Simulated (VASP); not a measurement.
Runs of VASP 6.6.1 on NiO. The structure is that of space group Fm-3m (No. 225), or close to it. The cells are those of the table. 

| task | cell | k mesh for the DOS | occupations for the DOS | gap on the mesh (eV) | pressure (GPa) |
| --- | --- | --- | --- | --- | --- |
| single point | a = 2.980 Å, angles 60.0°, 2 atoms | - | - | none | (a) |
| single point | a = 2.901 Å, angles 60.0°, 2 atoms | - | - | none | 9.4 |
| single point | a = 2.961 Å, angles 60.0°, 2 atoms | - | - | none | -3.7 |
| single point | a = 2.938 Å, angles 60.0°, 2 atoms | - | - | none | 0.8 |

Alike in all rows: level PBE; potentials or basis VASP PAW PBE potentials, release 64 (Ni, O); no spin polarisation; k mesh 14 × 14 × 14; cutoff (eV) 520; smearing gaussian 0.05 eV.

Task: Fill in the values left out.

Result: (a) -7.2.

Caveats: the run has no spin polarisation; semilocal functionals often make such compounds metallic where correlation or magnetic order opens a gap, which also shifts bond lengths.

A gap of «none» marks levels without a gap at the run's occupations.

Run times: 4 timed runs behind this (PBE single point; inputs of 2 atoms) took 19 to 24 s of wall time each, on one MPI rank of Intel Xeon Platinum 8259CL (Skylake/Cascade Lake). Launch command: `mpirun -np 1 vasp_std > vasp.out`. The hosts were shared with other jobs.
